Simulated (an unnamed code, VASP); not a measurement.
YTl: VASP beside the unnamed code

Contents of INCAR:

```
ALGO = Normal
EDIFF = 1E-8
ENCUT = 520
GGA = CA
ISIF = 2
ISMEAR = -1
LASPH = True
LCHARG = False
LEFG = True
LREAL = False
LWAVE = False
NBANDS = 19
NELM = 100
PREC = Accurate
SIGMA = 0.08
```

The input KPOINTS:

```
k-points
0
Gamma
  11 11 11
```

File POSCAR:

```
YTl
1.0
    3.7510000000      0.0000000000      0.0000000000
    0.0000000000      3.7510000000      0.0000000000
    0.0000000000      0.0000000000      3.6759800000
Y Tl
1 1
Direct
    0.5000000000      0.5000000000      0.5000000000
    0.0000000000      0.0000000000      0.0000000000
```

Input for the unnamed code:

```yaml
crystal:
  lattice:
    - [3.751, 0.0, 0.0]
    - [0.0, 3.751, 0.0]
    - [0.0, 0.0, 3.67598]
  atoms:
    - { symbol: "Y", position: [0.5, 0.5, 0.5] }
    - { symbol: Tl, position: [0.0, 0.0, 0.0] }
kpoints:
  mp_grid: { grid: [11, 11, 11] }
scf:
  occupations: { method: fermi_dirac, width: 0.08 }
hamiltonian:
  xc: lda
  pseudopotentials: { kind: paw }
output:
  forces: true
  stress: true
  eigenvalues: true
  efg: { contact_densities: true }
```

Change from the starting cell: zz strain of -2 %, PAW files.

Alike in both runs: task electric field gradients; functional LDA; k mesh 11 × 11 × 11; occupations fermi-dirac, width 0.08 eV; no spin polarisation.

|  | VASP | unnamed code |
| --- | --- | --- |
| version | VASP 6.6.1 | unnamed code |
| potentials or method | VASP PAW LDA potentials, release 64 (Y_sv, Tl_d) | PAW with the unnamed code's default frozen-core files, scalar-relativistic |
| plane-wave cutoff (eV) | 520 | 420 |
| valence electrons in the cell | 24 | 24 |

|  | VASP | unnamed code | unnamed code less VASP |
| --- | --- | --- | --- |
| pressure (GPa) | -1.7 | -1.8 | -0.08 |
| traceless stress, the component that is largest in VASP (GPa) | 0.22 | 0.22 | -0.004 |
| size of Vzz on the site where it differs most (V/Å²) | 1.1 | 1.4 | +0.36 |

LDA's correlation is that of Perdew and Zunger in VASP and of Perdew and Wang (1992) in the unnamed code.

Spin-orbit coupling is off throughout.

Run times:

- unnamed code: 6.3 s of wall time on 1 thread of an Arm Neoverse V2, started by `dft run input.yaml --threads 1 --pin off --max-ram 3072MiB --backend cpu --events-out ev --progress --plain --runs-dir out`.

Each run was timed once on a host shared with other jobs, which can slow it. A time includes anything else that the run computed. The unnamed code was a development build.
